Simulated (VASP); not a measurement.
# Co2PtO4 in VASP: single point with PBEsol

Aim: the single point of Co2PtO4 with PBEsol.

Program: VASP 6.6.1. These are calculated values, not measurements. Logs are shortened: lines on timing, memory, paths and dates and some standing lists are left out, and cuts for length are marked.

## 1. The cell of the first run

The cell holds a slab with vacuum, 7 atoms: a = 2.810 Å, b = 2.810 Å, c = 24.825 Å, α = 90.00°, β = 90.00°, γ = 120.00°.

## 2. Single point, PBEsol

INCAR reads:

```
  PREC = Accurate
  ENCUT = 520
  EDIFF = 1E-7
  ISMEAR = 0
  SIGMA = 0.1
  LREAL = F
  LASPH = T
  NELM = 100
  ALGO = Normal
  ISIF = 2
  LWAVE = F
  LCHARG = F
  LDIPOL = T
  IDIPOL = 3
  DIPOL = 0.5 0.5 0.500
  GGA = PS
  NBANDS = 35
```

KPOINTS reads:

```
Automatic mesh
0
Gamma
  12 12 1
```

POSCAR reads:

```
Co2PtO4
1.0
    2.8101831225      0.0000000000      0.0000000000
   -1.4050915613      2.4336899734      0.0000000000
    0.0000000000      0.0000000000     24.8253249521
O Co Pt
4 2 1
Direct
    0.0000000000      0.0000000000      0.3423922956
    0.6666666667      0.3333333333      0.4199925601
    0.6666666667      0.3333333333      0.5804739158
    0.3333333333      0.6666666667      0.6560735768
    0.3333333333      0.6666666667      0.3811924279
    0.0000000000      0.0000000000      0.6206448940
    0.6666666667      0.3333333333      0.5002417340
```

Potentials or basis: VASP PAW PBE potentials, release 64 (O, Co, Pt).

Command:

```bash
cat potpaw_PBE.64/O/POTCAR potpaw_PBE.64/Co/POTCAR potpaw_PBE.64/Pt/POTCAR > POTCAR
mpirun -np 1 vasp_std > vasp.out
```

OUTCAR:

```text
PREC = Accurate
   ENCUT = 520
   EDIFF = 1E-7
   ISMEAR = 0
   LREAL = F
   LASPH = T
   NELM = 100
   ISIF = 2
   GGA = PS

 ion  position               nearest neighbor table
   1  0.000  0.000  0.342-   5 1.89   5 1.89   5 1.89
   2  0.667  0.333  0.420-   5 1.89   5 1.89   5 1.89   7 1.99
   3  0.667  0.333  0.580-   6 1.90   6 1.90   6 1.90   7 1.99
   4  0.333  0.667  0.656-   6 1.85   6 1.85   6 1.85
   5  0.333  0.667  0.381-   2 1.89   2 1.89   2 1.89   1 1.89   1 1.89   1 1.89
   6  0.000  0.000  0.621-   4 1.85   4 1.85   4 1.85   3 1.90   3 1.90   3 1.90
   7  0.667  0.333  0.500-   3 1.99   2 1.99

  LATTYP: Found a hexagonal cell.
 ALAT       =     2.8101831225
 C/A-ratio  =     8.8340595150

  Lattice vectors:

 A1 = (   2.8101831225,   0.0000000000,   0.0000000000)
 A2 = (  -1.4050915613,   2.4336899734,   0.0000000000)
 A3 = (   0.0000000000,   0.0000000000,  24.8253249521)

Analysis of symmetry for initial positions (statically):
=====================================================================
 Subroutine PRICEL returns:
 Original cell was already a primitive cell.

 Routine SETGRP: Setting up the symmetry group for a
 hexagonal supercell.

 Subroutine GETGRP returns: Found  6 space group operations
 (whereof  6 operations were pure point group operations)
 out of a pool of 24 trial point group operations.

The static configuration has the point symmetry C_3v.

Analysis of symmetry for dynamics (positions and initial velocities):
=====================================================================
 Subroutine PRICEL returns:
 Original cell was already a primitive cell.

 Routine SETGRP: Setting up the symmetry group for a
 hexagonal supercell.

 Subroutine GETGRP returns: Found  6 space group operations
 (whereof  6 operations were pure point group operations)
 out of a pool of 24 trial point group operations.

The dynamic configuration has the point symmetry C_3v.

 Subroutine INISYM returns: Found  6 space group operations
 (whereof  6 operations are pure point group operations),
 and found     1 'primitive' translations

----------------------------------------------------------------------------------------

                                     Primitive cell

  volume of cell :     169.7832
[... 101 lines left out ...]
   POTIM  = 0.5000    time-step for ionic-motion
   TEBEG  =    0.0;   TEEND  =   0.0 temperature during run
   PSTRESS=    0.0 pullay stress
   NELECT =      52.0000    total number of electrons
   NUPDOWN=      -1.0000    fix difference up-down
   EMIN   =  10.00;   EMAX   =-10.00  energy-range for DOS
   EFERMI =   0.00;   METHOD = LEGACY
   ISMEAR =     0;   SIGMA  =   0.10  broadening in eV -4-tet -1-fermi 0-gaus
   EFERMI_NEDOS =   21; number of points for ismear=-14 and -15
   IALGO  =     38    algorithm
   IMIX   =      4    mixing-type and parameters
     AMIX     =   0.40;   BMIX     =  1.00
     AMIX_MAG =   1.60;   BMIX_MAG =  1.00
  volume/ion in A,a.u.               =      24.25       163.68
  Fermi-wavevector in a.u.,A,eV,Ry     =   1.103514  2.085338 16.568388  1.217742
  Thomas-Fermi vector in A             =   2.239973
   LORBIT       =      0    0 simple, 1 ext, 2 COOP (PROOUT), +10 PAW based schemes
   GGA     = PS    functional components
   LHFCALC =     F    Hartree Fock is set to
   AEXX    =    0.0000 exact exchange contribution
   IVDW    =     0    specifies the selected vdW correction
   LEPSILON=     F    determine dielectric tensor
   LRPA    =     F    only Hartree local field effects (RPA)
 non-spin polarized calculation
 Gauss-broadening in eV      SIGMA  =   0.10
  energy-cutoff  :      520.00
  volume of cell :      169.78
 maximum number of plane-waves:      4612
 NGX is ok and might be reduce to    24

 dipolmoment           0.000000      0.000000      0.062410 electrons x Angstroem

 number of electron      52.0000000 magnetization

 dipolmoment           0.000000      0.000000     -0.015234 electrons x Angstroem

 Free energy of the ion-electron system (eV)
  ---------------------------------------------------
  ext. energy  EPLUGINS =         0.00000000
  ---------------------------------------------------
  free energy    TOTEN  =       -49.66014666 eV

  energy without entropy =      -49.62063210  energy(sigma->0) =      -49.64038938

 E-fermi :  -1.7344     XC(G=0):  -5.4353

 val. band max:       -1.7391009946   @ k =   0.1667   0.0833   0.0000
 cond. band min:      -1.7301118070   @ k =   0.1667   0.1667   0.0000
 fundamental gap:      0.0089891876
 Fermi energy:        -1.7344247585

 k-point     1 :       0.0000    0.0000    0.0000
  band No.  band energies     occupation
      1     -22.4581      2.00000
      2     -22.2244      2.00000
      3     -20.0781      2.00000
      4     -19.7727      2.00000
      5     -10.1268      2.00000
      6      -8.9029      2.00000
[... 711 lines left out ...]
     34       6.3705      0.00000
     35      11.4449      0.00000

------------------------ aborting loop because EDIFF is reached ----------------------------------------

 vacuum level on the upper side and lower side of the slab       (xc-potential included)        -0.328         0.082

  FORCE on cell =-STRESS in cart. coord.  units (eV):
  Direction    XX          YY          ZZ          XY          YZ          ZX
  --------------------------------------------------------------------------------------
  -------------------------------------------------------------------------------------
  Total       -1.7357419     -1.7357419     -0.9058787      0.0000000      0.0000000      0.0000000
  in kB      -16.3795100    -16.3795100     -8.5484190      0.0000000      0.0000000      0.0000000
  external PRESSURE =     -13.7691463 kB  Pullay stress =       0.0000000 kB

 VOLUME and BASIS-vectors are now :
 -----------------------------------------------------------------------------
  energy-cutoff  :      520.00
  volume of cell :      169.78
      direct lattice vectors                 reciprocal lattice vectors
     2.810183122  0.000000000  0.000000000     0.355848696  0.205449341  0.000000000
    -1.405091561  2.433689973  0.000000000     0.000000000  0.410898681  0.000000000
     0.000000000  0.000000000 24.825324952     0.000000000  0.000000000  0.040281447

 POSITION                                       TOTAL-FORCE (eV/Angst)
 -----------------------------------------------------------------------------------
      0.00000      0.00000      8.50000         0.000000      0.000000      1.296624
      1.40509      0.81123     10.42645         0.000000     -0.000000      0.277999
      1.40509      0.81123     14.41045        -0.000000      0.000000     -0.004323
     -0.00000      1.62246     16.28724         0.000000     -0.000000      0.038755
     -0.00000      1.62246      9.46323        -0.000000     -0.000000     -1.605112
      0.00000      0.00000     15.40771         0.000000      0.000000     -0.014809
      1.40509      0.81123     12.41866        -0.000000      0.000000      0.010867
 -----------------------------------------------------------------------------------
    total drift:                                0.000000     -0.000000     -0.000725

  FREE ENERGIE OF THE ION-ELECTRON SYSTEM (eV)
  ---------------------------------------------------
  free  energy   TOTEN  =       -49.6601466561 eV

  energy  without entropy=      -49.6206320970  energy(sigma->0) =      -49.64038938

 vacuum level on the upper side and lower side of the slab         5.468         5.882
```

stdout:

```text
POSCAR found type information on POSCAR O CoPt
 POSCAR found :  3 types and       7 ions
 scaLAPACK will be used
 -----------------------------------------------------------------------------
|                                                                             |
|                                                                             |
|     You enforced a specific xc type in the INCAR file but a different       |
|     I HOPE YOU KNOW WHAT YOU ARE DOING!                                     |
|                                                                             |
 -----------------------------------------------------------------------------

 LDA part: xc-table for (Slater+PW92), standard interpolation
 POSCAR, INCAR and KPOINTS ok, starting setup
 FFT: planning ... GRIDC
 FFT: planning ... GRID_SOFT
 FFT: planning ... GRID
 WAVECAR not read
 entering main loop
```

Wall time 3.3 min (1 thread of Intel Xeon 6975P-C (Granite Rapids), shared host); peak memory 0.38 GiB.

What came out:

- Free energy: -49.6601 eV
- Largest force: 1.605 eV/Å
- Band gap on the k mesh: zero (bands 26 and 27 overlap by 0.17 eV)

Forces on the atoms (eV/Å):
```
O    0.000  0.000  1.297
O    0.000  0.000  0.278
O    0.000  0.000 -0.004
O    0.000  0.000  0.039
Co   0.000  0.000 -1.605
Co   0.000  0.000 -0.015
Pt   0.000  0.000  0.011
```

Caveat: the PAW data sets were made with another functional, which shifts forces and pressure a little; spin-orbit coupling is left out, which moves the levels of the heavy elements; the run has no spin polarisation; semilocal functionals often make such compounds metallic where correlation or magnetic order opens a gap, which also shifts bond lengths. With open d or f shells a metallic result of PBEsol can be an artefact of self-interaction; +U or a hybrid may open a gap.
